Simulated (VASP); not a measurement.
# NaScTe2 (P-6m2) in VASP: single point with PBE

Aim: the single point of NaScTe2 with PBE.

Everything below comes from runs of VASP 6.6.1. Logs are shortened: lines on timing, memory, paths and dates and some standing lists are left out, and cuts for length are marked.

## (1) The cell of the first run

Symmetry: P-6m2, No. 187, hexagonal system. The conventional cell has a = 4.288 Å, b = 4.288 Å, c = 5.884 Å, α = 90.00°, β = 90.00°, γ = 120.00°. Within 3.9 Å of Na (site symmetry -6m2) lie 6 Te at 2.90 Å and 6 Sc at 3.84 Å. Sc (site symmetry -6m2) has 6 Te at 2.86 Å and 6 Na at 3.84 Å within 3.9 Å. Within 3.8 Å of Te (site symmetry 3m) lie 3 Sc at 2.86 Å and 2 Te at 2.87 to 3.02 Å and 3 Na at 2.90 Å.

## (2) Single point, PBE (23.43 Å³/atom)

INCAR reads:

```
PREC = Accurate ; ENCUT = 500
EDIFF = 1E-6 ; ISMEAR = -1
SIGMA = 0.05 ; LREAL = F
LASPH = T ; NELM = 120
ALGO = Normal ; ISIF = 2
LWAVE = F ; LCHARG = T
GGA = PE ; LELF = T
LVHAR = T ; NBANDS = 23
GGA_COMPAT = F
```

KPOINTS reads:

```
Automatic mesh
0
Gamma
  7 7 5
```

POSCAR reads:

```
NaScTe2
1.0
    4.2883218839      0.0000000000      0.0000000000
   -2.1441609420      3.7137956938      0.0000000000
    0.0000000000      0.0000000000      5.8835257208
Na Sc Te
1 1 2
Direct
    0.6666666700      0.3333333300      0.0000000000
    0.0000000000      0.0000000000      0.5000000000
    0.3333333300      0.6666666700      0.2563116600
    0.3333333300      0.6666666700      0.7436883400
```

Potentials or basis: VASP PAW PBE potentials, release 64 (Na_pv, Sc_sv, Te).

Command:

```bash
$ cat potpaw_PBE.64/Na_pv/POTCAR potpaw_PBE.64/Sc_sv/POTCAR potpaw_PBE.64/Te/POTCAR > POTCAR
$ mpirun -np 1 vasp_std > vasp.out
```

OUTCAR:

```text
PREC = Accurate
   ENCUT = 500
   EDIFF = 1E-6
   ISMEAR = -1
   LREAL = F
   LASPH = T
   NELM = 120
   ISIF = 2
   GGA = PE

 ion  position               nearest neighbor table
   1  0.667  0.333  0.000-   3 2.90   4 2.90   3 2.90   4 2.90   3 2.90   4 2.90
   2  0.000  0.000  0.500-   3 2.86   4 2.86   3 2.86   4 2.86   3 2.86   4 2.86
   3  0.333  0.667  0.256-   2 2.86   2 2.86   2 2.86   4 2.87   1 2.90   1 2.90   1 2.90   4 3.02

   4  0.333  0.667  0.744-   2 2.86   2 2.86   2 2.86   3 2.87   1 2.90   1 2.90   1 2.90   3 3.02

  LATTYP: Found a hexagonal cell.
 ALAT       =     4.2883218839
 C/A-ratio  =     1.3719878965

  Lattice vectors:

 A1 = (   4.2883218839,   0.0000000000,   0.0000000000)
 A2 = (  -2.1441609420,   3.7137956938,   0.0000000000)
 A3 = (   0.0000000000,   0.0000000000,   5.8835257208)

Analysis of symmetry for initial positions (statically):
=====================================================================
 Subroutine PRICEL returns:
 Original cell was already a primitive cell.

 Routine SETGRP: Setting up the symmetry group for a
 hexagonal supercell.

 Subroutine GETGRP returns: Found 12 space group operations
 (whereof 12 operations were pure point group operations)
 out of a pool of 24 trial point group operations.

The static configuration has the point symmetry D_3h.

Analysis of symmetry for dynamics (positions and initial velocities):
=====================================================================
 Subroutine PRICEL returns:
 Original cell was already a primitive cell.

 Routine SETGRP: Setting up the symmetry group for a
 hexagonal supercell.

 Subroutine GETGRP returns: Found 12 space group operations
 (whereof 12 operations were pure point group operations)
 out of a pool of 24 trial point group operations.

The dynamic configuration has the point symmetry D_3h.

 Subroutine INISYM returns: Found 12 space group operations
 (whereof 12 operations are pure point group operations),
 and found     1 'primitive' translations

----------------------------------------------------------------------------------------

                                     Primitive cell

  volume of cell :      93.7007

[... 86 lines left out ...]
   LNONCOLLINEAR =      F non collinear calculations
   LSORBIT =      F    spin-orbit coupling
   LASPH  =      T    aspherical Exc in radial PAW
   ENCUT  =  500.0 eV  36.75 Ry    6.06 a.u.   7.82  7.82 10.73*2*pi/ulx,y,z
   NELM   =    120;   NELMIN=  2; NELMDL= -5     # of ELM steps
   EDIFF  = 0.1E-05   stopping-criterion for ELM
   LREAL  =      F    real-space projection
   EDIFFG = 0.1E-04   stopping-criterion for IOM
   NSW    =      0    number of steps for IOM
   IBRION =     -1    ionic relax: 0-MD 1-quasi-New 2-CG
   NFREE  =      0    steps in history (QN), initial steepest desc. (CG)
   ISIF   =      2    stress and relaxation
   ISYM   =      2    0-nonsym 1-usesym 2-fastsym
   POTIM  = 0.5000    time-step for ionic-motion
   TEBEG  =    0.0;   TEEND  =   0.0 temperature during run
   PSTRESS=    0.0 pullay stress
   NELECT =      30.0000    total number of electrons
   NUPDOWN=      -1.0000    fix difference up-down
   EMIN   =  10.00;   EMAX   =-10.00  energy-range for DOS
   EFERMI =   0.00;   METHOD = LEGACY
   ISMEAR =    -1;   SIGMA  =   0.05  broadening in eV -4-tet -1-fermi 0-gaus
   EFERMI_NEDOS =   21; number of points for ismear=-14 and -15
   IALGO  =     38    algorithm
   IMIX   =      4    mixing-type and parameters
     AMIX     =   0.40;   BMIX     =  1.00
     AMIX_MAG =   1.60;   BMIX_MAG =  1.00
  volume/ion in A,a.u.               =      23.43       158.08
  Fermi-wavevector in a.u.,A,eV,Ry     =   1.119956  2.116410 17.065803  1.254301
  Thomas-Fermi vector in A             =   2.256599
   LORBIT       =      0    0 simple, 1 ext, 2 COOP (PROOUT), +10 PAW based schemes
   GGA     = PE    functional components
   LHFCALC =     F    Hartree Fock is set to
   AEXX    =    0.0000 exact exchange contribution
   IVDW    =     0    specifies the selected vdW correction
   LEPSILON=     F    determine dielectric tensor
   LRPA    =     F    only Hartree local field effects (RPA)
 non-spin polarized calculation
  energy-cutoff  :      500.00
  volume of cell :       93.70
 maximum number of plane-waves:      2398
 NGX is ok and might be reduce to    32
   NGX = 15   NGY = 15   NGZ = 21

 number of electron      29.9999999 magnetization

 Free energy of the ion-electron system (eV)
  ---------------------------------------------------
  ext. energy  EPLUGINS =         0.00000000
  ---------------------------------------------------
  free energy    TOTEN  =       -16.05374474 eV

  energy without entropy =      -16.03193358  energy(sigma->0) =      -16.04283916

 E-fermi :   7.4014     XC(G=0):  -9.7912

 val. band max:        7.3820720177   @ k =   0.4286   0.0000   0.4000
 cond. band min:       7.4135933853   @ k =   0.1429   0.0000   0.2000
 fundamental gap:      0.0315213677
 Fermi energy:         7.4014366397

 k-point     1 :       0.0000    0.0000    0.0000
  band No.  band energies     occupation
      1     -42.6901      2.00000
      2     -21.4064      2.00000
      3     -21.4064      2.00000
      4     -21.3457      2.00000
      5     -17.8068      2.00000
      6     -17.8068      2.00000
[... 613 lines left out ...]
     22      12.3314      0.00000
     23      12.6965      0.00000

------------------------ aborting loop because EDIFF is reached ----------------------------------------

  FORCE on cell =-STRESS in cart. coord.  units (eV):
  Direction    XX          YY          ZZ          XY          YZ          ZX
  --------------------------------------------------------------------------------------
  -------------------------------------------------------------------------------------
  Total        4.7024395      4.7024395     13.1786640     -0.0000000      0.0000000      0.0000000
  in kB       80.4064257     80.4064258    225.3403311     -0.0000000      0.0000000      0.0000000
  external PRESSURE =     128.7177276 kB  Pullay stress =       0.0000000 kB

 VOLUME and BASIS-vectors are now :
 -----------------------------------------------------------------------------
  energy-cutoff  :      500.00
  volume of cell :       93.70
      direct lattice vectors                 reciprocal lattice vectors
     4.288321884  0.000000000  0.000000000     0.233191450  0.134633147  0.000000000
    -2.144160942  3.713795694  0.000000000     0.000000000  0.269266293  0.000000000
     0.000000000  0.000000000  5.883525721     0.000000000  0.000000000  0.169966113

 POSITION                                       TOTAL-FORCE (eV/Angst)
 -----------------------------------------------------------------------------------
      2.14416      1.23793      0.00000        -0.000000     -0.000000      0.000000
      0.00000      0.00000      2.94176         0.000000     -0.000000      0.000000
     -0.00000      2.47586      1.50802        -0.000000      0.000000     -0.843215
     -0.00000      2.47586      4.37551        -0.000000      0.000000      0.843215
 -----------------------------------------------------------------------------------
    total drift:                                0.000007     -0.000004      0.000000

  FREE ENERGIE OF THE ION-ELECTRON SYSTEM (eV)
  ---------------------------------------------------
  free  energy   TOTEN  =       -16.0537447418 eV

  energy  without entropy=      -16.0319335824  energy(sigma->0) =      -16.04283916
```

OSZICAR:

```text
N       E                     dE             d eps       ncg     rms          rms(c)
DAV:   1     0.302310227205E+03    0.30231E+03   -0.13665E+04  1112   0.124E+03
DAV:   2     0.594729713658E+01   -0.29636E+03   -0.28758E+03  1120   0.393E+02
DAV:   3    -0.160905877350E+02   -0.22038E+02   -0.21089E+02  1626   0.108E+02
DAV:   4    -0.169810847261E+02   -0.89050E+00   -0.88300E+00  1555   0.217E+01
DAV:   5    -0.170123842772E+02   -0.31300E-01   -0.31180E-01  1537   0.378E+00    0.107E+01
DAV:   6    -0.161299747104E+02    0.88241E+00   -0.34286E+00  1591   0.170E+01    0.526E+00
DAV:   7    -0.160746339028E+02    0.55341E-01   -0.39821E-01  1541   0.602E+00    0.345E+00
DAV:   8    -0.160548679890E+02    0.19766E-01   -0.74062E-02  1695   0.265E+00    0.353E-01
DAV:   9    -0.160537364554E+02    0.11315E-02   -0.81021E-03  1548   0.960E-01    0.166E-01
DAV:  10    -0.160537192579E+02    0.17198E-04   -0.54971E-04  1705   0.185E-01    0.114E-01
DAV:  11    -0.160537370500E+02   -0.17792E-04   -0.11275E-04  1460   0.684E-02    0.260E-02
DAV:  12    -0.160537445002E+02   -0.74502E-05   -0.21178E-05  1667   0.344E-02    0.142E-02
DAV:  13    -0.160537455283E+02   -0.10281E-05   -0.12530E-06  1095   0.115E-02    0.900E-03
DAV:  14    -0.160537447418E+02    0.78650E-06   -0.51600E-07   839   0.723E-03
   1 F= -.16053745E+02 E0= -.16042839E+02  d E =-.218112E-01
```

Wall time 59 s (1 thread of Intel Xeon 8481C, shared host); peak memory 0.24 GiB.

Results:

```
Free energy            : -16.0537 eV
Pressure               : 12.9 GPa
Largest force          : 0.843 eV/Å
Band gap on the k mesh : zero (bands 15 and 16 overlap by 0.17 eV)
```

Forces on the atoms (eV/Å):
```
Na   0.000  0.000  0.000
Sc   0.000  0.000  0.000
Te   0.000  0.000 -0.843
Te   0.000  0.000  0.843
```

Caveat: the stress differs along the axes, from 8 to 23 GPa; semilocal functionals underestimate gaps, and a narrow one can read as zero; spin-orbit coupling is left out, which moves the levels of the heavy elements.

The gap in the log of VASP goes by the Fermi energy; the results here count the filled bands.